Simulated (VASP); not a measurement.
Write the native input for VASP 6.6.1 that does the following.

```yaml
Task: single point
Functional: PBEsol
Potentials_or_basis: VASP PAW PBE potentials, release 64 (O, C)
Cutoff: 520 eV
k_mesh: 1 × 1 × 1
Occupations: fermi-dirac, width 0.02 eV
Spin: no spin polarisation
Dipole_correction: no
Further_INCAR_settings: ALGO = Normal; EDIFF = 1e-06; NBANDS = 54
```

The structure of CO lies in POSCAR:

```
CO
1.0
    7.7417530000      0.0000000000      0.0000000000
    0.0000000000      7.7417530000      0.0000000000
    0.0000000000      0.0000000000      7.7417530000
O C
8 8
Direct
    0.8006326216      0.3280652328      0.7416537314
   -0.0626731439      0.7947295658      0.2929439883
    0.4616525482      0.8048823051      0.5954852861
    0.0366583641      0.9146507257      0.8706426051
    0.4141180944      0.4319564316      0.7676426773
    0.8287528677      0.2380726949      0.2069040436
    0.3212450720      0.0626731439      0.1187069647
    0.4576870381      0.6306969494      0.1879160960
    0.9183837304      0.3653565284      0.8171663446
   -0.0591726447      0.7330251947      0.4260275418
    0.5480283342      0.9157615853      0.6297281766
    0.1139535193      0.9603509696      0.7484093073
    0.3217100830      0.4922011849      0.6798201906
    0.7188681943      0.3371846144      0.2361222323
    0.2469208201      0.1190298890      0.2293279054
    0.3466269203      0.6381758757      0.0980914788
```

One way to write it, as run:

INCAR

```
SYSTEM = CO
PREC     = Accurate       ! precision mode
ENCUT    = 520            ! plane-wave cutoff, eV
EDIFF    = 1E-6           ! SCF threshold, eV
ISMEAR   = -1             ! smearing method
SIGMA    = 0.02           ! smearing width, eV
LREAL    = .FALSE.        ! projectors in reciprocal space
LASPH    = .TRUE.         ! aspherical terms in the spheres
NELM     = 120            ! most SCF steps
ALGO     = Normal         ! electronic algorithm
ISIF     = 2              ! what is computed and relaxed
LWAVE    = .FALSE.        ! write WAVECAR
LCHARG   = .FALSE.        ! write CHGCAR
GGA      = PS             ! functional
NBANDS   = 54             ! bands
GGA_COMPAT= .FALSE.
```

KPOINTS

```
Automatic mesh
0
G
  1 1 1
  0 0 0
```

Potentials or basis: VASP PAW PBE potentials, release 64 (O, C).

Run with:

```bash
$ cat potpaw_PBE.64/O/POTCAR potpaw_PBE.64/C/POTCAR > POTCAR
$ mpirun -np 1 vasp_gam > vasp.out
```

Results of the run:

| Quantity | Value |
| --- | --- |
| Pressure | 1.9 GPa |
| Largest force | 7.007 eV/Å |

Caveat: the k points lie up to 0.81 Å⁻¹ apart; the PAW data sets were made with another functional, which shifts forces and pressure a little.

Wall time 62 s on 1 thread of AMD EPYC 7R13 (shared host), peak memory 0.42 GiB.
